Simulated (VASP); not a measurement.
# Be3ZnSe in VASP: a series of runs

Be3ZnSe is run at these levels: PBE; tasks: single point, relaxation of cell and atoms.

Everything below comes from runs of VASP 6.6.1. Logs are shortened: lines on timing, memory, paths and dates and some standing lists are left out, and cuts for length are marked.

## (1) The cell of the first run

Symmetry: P4/mmm, No. 123, tetragonal system. The conventional cell has a = 3.481 Å, b = 3.481 Å, c = 6.424 Å, α = 90.00°, β = 90.00°, γ = 90.00°. Within 2.7 Å of Be (site symmetry 4mm) lie 5 Be at 1.94 to 2.65 Å and 1 Zn at 2.24 Å. Within 3.5 Å of Be (site symmetry 4/mmm) lie 12 Be at 2.65 to 3.48 Å and 2 Se at 3.21 Å. Within 3.0 Å of Zn (site symmetry 4/mmm) lie 2 Be at 2.24 Å and 4 Se at 2.46 Å. Se (site symmetry 4/mmm) has 4 Zn at 2.46 Å and 10 Be at 3.21 to 3.33 Å and 4 Se at 3.48 Å within 3.5 Å.

The cell was generated, and may not be a known phase.

## (2) Single point, PBE

Contents of INCAR:

```
ALGO = Normal
EDIFF = 1E-6
ENCUT = 600
GGA = PE
GGA_COMPAT = F
ISIF = 2
ISMEAR = 0
LASPH = T
LCHARG = F
LREAL = F
LWAVE = F
NBANDS = 20
NELM = 120
PREC = Accurate
SIGMA = 0.2
```

Contents of KPOINTS:

```
k-points
0
Gamma
  4 4 3
```

Contents of POSCAR:

```
Be3ZnSe
1.0
    3.4808963221      0.0000000000      0.0000000000
    0.0000000000      3.4808963221      0.0000000000
    0.0000000000      0.0000000000      6.4236262893
Be Zn Se
3 1 1
Direct
    0.5000000000      0.5000000000      0.8488434411
    0.5000000000      0.5000000000      0.1511565589
    0.0000000000      0.0000000000      0.0000000000
    0.5000000000      0.5000000000      0.5000000000
    0.0000000000      0.0000000000      0.5000000000
```

Potentials or basis: VASP PAW PBE potentials, release 64 (Be, Zn, Se).

Command:

```
$ cat potpaw_PBE.64/Be/POTCAR potpaw_PBE.64/Zn/POTCAR potpaw_PBE.64/Se/POTCAR > POTCAR
$ mpirun -np 1 vasp_std > vasp.out
```

OUTCAR:

```text
EDIFF = 1E-6
   ENCUT = 600
   GGA = PE
   ISIF = 2
   ISMEAR = 0
   LASPH = T
   LREAL = F
   NELM = 120
   PREC = Accurate

 ion  position               nearest neighbor table
   1  0.500  0.500  0.849-   2 1.94   4 2.24
   2  0.500  0.500  0.151-   1 1.94   4 2.24
   3  0.000  0.000  0.000-
   4  0.500  0.500  0.500-   1 2.24   2 2.24   5 2.46   5 2.46   5 2.46   5 2.46
   5  0.000  0.000  0.500-   4 2.46   4 2.46   4 2.46   4 2.46

  LATTYP: Found a simple tetragonal cell.
 ALAT       =     3.4808963221
 C/A-ratio  =     1.8453943165

  Lattice vectors:

 A1 = (   3.4808963221,   0.0000000000,   0.0000000000)
 A2 = (   0.0000000000,   3.4808963221,   0.0000000000)
 A3 = (   0.0000000000,   0.0000000000,   6.4236262893)

Analysis of symmetry for initial positions (statically):
=====================================================================
 Subroutine PRICEL returns:
 Original cell was already a primitive cell.

 Routine SETGRP: Setting up the symmetry group for a
 simple tetragonal supercell.

 Subroutine GETGRP returns: Found 16 space group operations
 (whereof 16 operations were pure point group operations)
 out of a pool of 16 trial point group operations.

The static configuration has the point symmetry D_4h.

Analysis of symmetry for dynamics (positions and initial velocities):
=====================================================================
 Subroutine PRICEL returns:
 Original cell was already a primitive cell.

 Routine SETGRP: Setting up the symmetry group for a
 simple tetragonal supercell.

 Subroutine GETGRP returns: Found 16 space group operations
 (whereof 16 operations were pure point group operations)
 out of a pool of 16 trial point group operations.

The dynamic configuration has the point symmetry D_4h.

 Subroutine INISYM returns: Found 16 space group operations
 (whereof 16 operations are pure point group operations),
 and found     1 'primitive' translations

----------------------------------------------------------------------------------------

                                     Primitive cell

  volume of cell :      77.8328

  direct lattice vectors                    reciprocal lattice vectors
     3.480896322  0.000000000  0.000000000     0.287282328  0.000000000  0.000000000
     0.000000000  3.480896322  0.000000000     0.000000000  0.287282328  0.000000000
     0.000000000  0.000000000  6.423626289     0.000000000  0.000000000  0.155675308

  length of vectors
     3.480896322  3.480896322  6.423626289     0.287282328  0.287282328  0.155675308

  position of ions in fractional coordinates (direct lattice)
     0.500000000  0.500000000  0.848843441
     0.500000000  0.500000000  0.151156559
     0.000000000  0.000000000  0.000000000
     0.500000000  0.500000000  0.500000000
     0.000000000  0.000000000  0.500000000

  ion indices of the primitive-cell ions
   primitive index   ion index
                 1           1
                 2           2
                 3           3
                 4           4
                 5           5

----------------------------------------------------------------------------------------

 KPOINTS: k-points

Automatic generation of k-mesh.
 Grid dimensions read from file:
 generate k-points for:    4    4    3

 Generating k-lattice:

  Cartesian coordinates                     Fractional coordinates (reciprocal lattice)
     0.071820582  0.000000000  0.000000000     0.250000000  0.000000000  0.000000000
     0.000000000  0.071820582  0.000000000     0.000000000  0.250000000  0.000000000
     0.000000000  0.000000000  0.051891769     0.000000000  0.000000000  0.333333333

  Length of vectors
     0.071820582  0.071820582  0.051891769

  Shift w.r.t. Gamma in fractional coordinates (k-lattice)
     0.000000000  0.000000000  0.000000000

 Subroutine IBZKPT returns following result:
 ===========================================

 Found     12 irreducible k-points:

 Following reciprocal coordinates:
            Coordinates               Weight
  0.000000  0.000000  0.000000      1.000000
  0.250000  0.000000  0.000000      4.000000
  0.500000  0.000000  0.000000      2.000000
  0.250000  0.250000  0.000000      4.000000
  0.500000  0.250000  0.000000      4.000000
  0.500000  0.500000  0.000000      1.000000
  0.000000  0.000000  0.333333      2.000000
  0.250000  0.000000  0.333333      8.000000
  0.500000  0.000000  0.333333      4.000000
  0.250000  0.250000  0.333333      8.000000
  0.500000  0.250000  0.333333      8.000000
  0.500000  0.500000  0.333333      2.000000
   k-points           NKPTS =     12   k-points in BZ     NKDIM =     12   number of bands    NBANDS=     20
   number of dos      NEDOS =    301   number of ions     NIONS =      5
   total plane-waves  NPLWV =  42336
   dimension x,y,z NGX =    28 NGY =   28 NGZ =   54
   dimension x,y,z NGXF=    56 NGYF=   56 NGZF=  108
   ions per type =               3   1   1
   NGX,Y,Z   is equivalent  to a cutoff of  13.37, 13.37, 13.98 a.u.
   NGXF,Y,Z  is equivalent  to a cutoff of  26.75, 26.75, 27.95 a.u.
 SYSTEM =  unknown system
   PREC   = accura    normal or accurate (medium, high low for compatibility)
   ISTART =      0    job   : 0-new  1-cont  2-samecut
   ICHARG =      2    charge: 1-file 2-atom 10-const
   ISPIN  =      1    spin polarized calculation?
   LNONCOLLINEAR =      F non collinear calculations
   LSORBIT =      F    spin-orbit coupling
   LASPH  =      T    aspherical Exc in radial PAW
   ENCUT  =  600.0 eV  44.10 Ry    6.64 a.u.   6.95  6.95 12.83*2*pi/ulx,y,z
   NELM   =    120;   NELMIN=  2; NELMDL= -5     # of ELM steps
   EDIFF  = 0.1E-05   stopping-criterion for ELM
   LREAL  =      F    real-space projection
   EDIFFG = 0.1E-04   stopping-criterion for IOM
   NSW    =      0    number of steps for IOM
   IBRION =     -1    ionic relax: 0-MD 1-quasi-New 2-CG
   NFREE  =      0    steps in history (QN), initial steepest desc. (CG)
   ISIF   =      2    stress and relaxation
   ISYM   =      2    0-nonsym 1-usesym 2-fastsym
   POTIM  = 0.5000    time-step for ionic-motion
   TEBEG  =    0.0;   TEEND  =   0.0 temperature during run
   PSTRESS=    0.0 pullay stress
   NELECT =      24.0000    total number of electrons
   NUPDOWN=      -1.0000    fix difference up-down
   EMIN   =  10.00;   EMAX   =-10.00  energy-range for DOS
   EFERMI =   0.00;   METHOD = LEGACY
   ISMEAR =     0;   SIGMA  =   0.20  broadening in eV -4-tet -1-fermi 0-gaus
   EFERMI_NEDOS =   21; number of points for ismear=-14 and -15
   IALGO  =     38    algorithm
   IMIX   =      4    mixing-type and parameters
     AMIX     =   0.40;   BMIX     =  1.00
     AMIX_MAG =   1.60;   BMIX_MAG =  1.00
  volume/ion in A,a.u.               =      15.57       105.05
  Fermi-wavevector in a.u.,A,eV,Ry     =   1.106007  2.090050 16.643338  1.223251
  Thomas-Fermi vector in A             =   2.242502
   LORBIT       =      0    0 simple, 1 ext, 2 COOP (PROOUT), +10 PAW based schemes
   GGA     = PE    functional components
   LHFCALC =     F    Hartree Fock is set to
   AEXX    =    0.0000 exact exchange contribution
   IVDW    =     0    specifies the selected vdW correction
   LEPSILON=     F    determine dielectric tensor
   LRPA    =     F    only Hartree local field effects (RPA)
 non-spin polarized calculation
 Gauss-broadening in eV      SIGMA  =   0.20
  energy-cutoff  :      600.00
  volume of cell :       77.83
 maximum number of plane-waves:      2616
 NGX is ok and might be reduce to    28

 number of electron      24.0000013 magnetization

 Free energy of the ion-electron system (eV)
  ---------------------------------------------------
  ext. energy  EPLUGINS =         0.00000000
  ---------------------------------------------------
  free energy    TOTEN  =       -11.66060815 eV

  energy without entropy =      -11.60789729  energy(sigma->0) =      -11.63425272

 E-fermi :   3.3201     XC(G=0):  -9.6883

 val. band max:        3.2951322325   @ k =   0.5000   0.5000   0.0000
 cond. band min:       3.3814968028   @ k =   0.2500   0.0000   0.3333
 fundamental gap:      0.0863645703
 Fermi energy:         3.3201455674

 k-point     1 :       0.0000    0.0000    0.0000
  band No.  band energies     occupation
      1     -11.3305      2.00000
      2      -4.3712      2.00000
      3      -4.1371      2.00000
      4      -4.0072      2.00000
      5      -3.9418      2.00000
      6      -3.9418      2.00000
[... 12 lines left out ...]
     19       9.3589      0.00000
     20      10.8228      0.00000

 k-point     2 :       0.2500    0.0000    0.0000
  band No.  band energies     occupation
      1     -10.8605      2.00000
      2      -4.3189      2.00000
      3      -4.2392      2.00000
      4      -4.1843      2.00000
      5      -4.0970      2.00000
      6      -3.9342      2.00000
[... 12 lines left out ...]
     19      10.2569      0.00000
     20      10.3978      0.00000

 k-point     3 :       0.5000    0.0000    0.0000
  band No.  band energies     occupation
      1     -10.2284      2.00000
      2      -4.9733      2.00000
      3      -4.4364      2.00000
      4      -4.2042      2.00000
      5      -4.1754      2.00000
      6      -3.9265      2.00000
[... 12 lines left out ...]
     19       9.8315      0.00000
     20      10.7315      0.00000

 k-point     4 :       0.2500    0.2500    0.0000
  band No.  band energies     occupation
      1     -10.4831      2.00000
      2      -4.4941      2.00000
      3      -4.2120      2.00000
      4      -4.0847      2.00000
      5      -4.0632      2.00000
      6      -3.9935      2.00000
[... 153 lines left out ...]
 k-point    11 :       0.5000    0.2500    0.3333
  band No.  band energies     occupation
      1     -10.0166      2.00000
      2      -4.4185      2.00000
      3      -4.1433      2.00000
      4      -4.1344      2.00000
      5      -4.0791      2.00000
      6      -3.9930      2.00000
[... 12 lines left out ...]
     19      10.3368      0.00000
     20      11.1574      0.00000

 k-point    12 :       0.5000    0.5000    0.3333
  band No.  band energies     occupation
      1      -9.7895      2.00000
      2      -4.1851      2.00000
      3      -4.0536      2.00000
      4      -4.0536      2.00000
      5      -3.7570      2.00000
      6      -3.2742      2.00000
[... 12 lines left out ...]
     19      10.0016      0.00000
     20      10.3140      0.00000

------------------------ aborting loop because EDIFF is reached ----------------------------------------

  FORCE on cell =-STRESS in cart. coord.  units (eV):
  Direction    XX          YY          ZZ          XY          YZ          ZX
  --------------------------------------------------------------------------------------
  -------------------------------------------------------------------------------------
  Total        0.1818579      0.1818579      0.0508703      0.0000000     -0.0000000      0.0000000
  in kB        3.7435215      3.7435215      1.0471593      0.0000000     -0.0000000      0.0000000
  external PRESSURE =       2.8447341 kB  Pullay stress =       0.0000000 kB

 VOLUME and BASIS-vectors are now :
 -----------------------------------------------------------------------------
  energy-cutoff  :      600.00
  volume of cell :       77.83
      direct lattice vectors                 reciprocal lattice vectors
     3.480896322  0.000000000  0.000000000     0.287282328  0.000000000  0.000000000
     0.000000000  3.480896322  0.000000000     0.000000000  0.287282328  0.000000000
     0.000000000  0.000000000  6.423626289     0.000000000  0.000000000  0.155675308

 POSITION                                       TOTAL-FORCE (eV/Angst)
 -----------------------------------------------------------------------------------
      1.74045      1.74045      5.45265         0.000000     -0.000000      0.011211
      1.74045      1.74045      0.97097        -0.000000     -0.000000     -0.011211
      0.00000      0.00000      0.00000         0.000000      0.000000      0.000000
      1.74045      1.74045      3.21181         0.000000      0.000000      0.000000
      0.00000      0.00000      3.21181         0.000000      0.000000      0.000000
 -----------------------------------------------------------------------------------
    total drift:                                0.000000      0.000000      0.000000

  FREE ENERGIE OF THE ION-ELECTRON SYSTEM (eV)
  ---------------------------------------------------
  free  energy   TOTEN  =       -11.6606081491 eV

  energy  without entropy=      -11.6078972853  energy(sigma->0) =      -11.63425272
```

Run time: 31 s. Hardware: 1 thread of Intel Xeon 8481C, shared host; peak memory 0.2 GiB.

What came out:

| Item | Value |
| --- | --- |
| Free energy | -11.6606 eV |
| Pressure | 0.3 GPa |
| Largest force | 0.011 eV/Å |
| Band gap on the k mesh | zero (bands 12 and 13 overlap by 3.48 eV) |

Forces in eV/Å, atoms in the order of the input:
```
Be   0.000  0.000  0.011
Be   0.000  0.000 -0.011
Be   0.000  0.000  0.000
Zn   0.000  0.000  0.000
Se   0.000  0.000  0.000
```

Levels at points of the mesh, in eV from the Fermi level:
```csv
k point,band 10,band 11,band 12,band 13,band 14,band 15
"(0.00, 0.00, 0.00)",-2.30,-1.07,1.57,1.96,1.96,3.64
"(0.50, 0.00, 0.00)",-3.25,-1.87,-0.11,2.91,3.13,3.39
"(0.50, 0.50, 0.00)",-2.37,-1.67,-1.67,-1.40,-0.03,0.16
```

Caveat: the k points lie up to 0.45 Å⁻¹ apart, too coarse for converged energies and pressures of a metal.

(Continued in part 2 of 3.)

The gap in the log of VASP goes by the Fermi energy; the results here count the filled bands.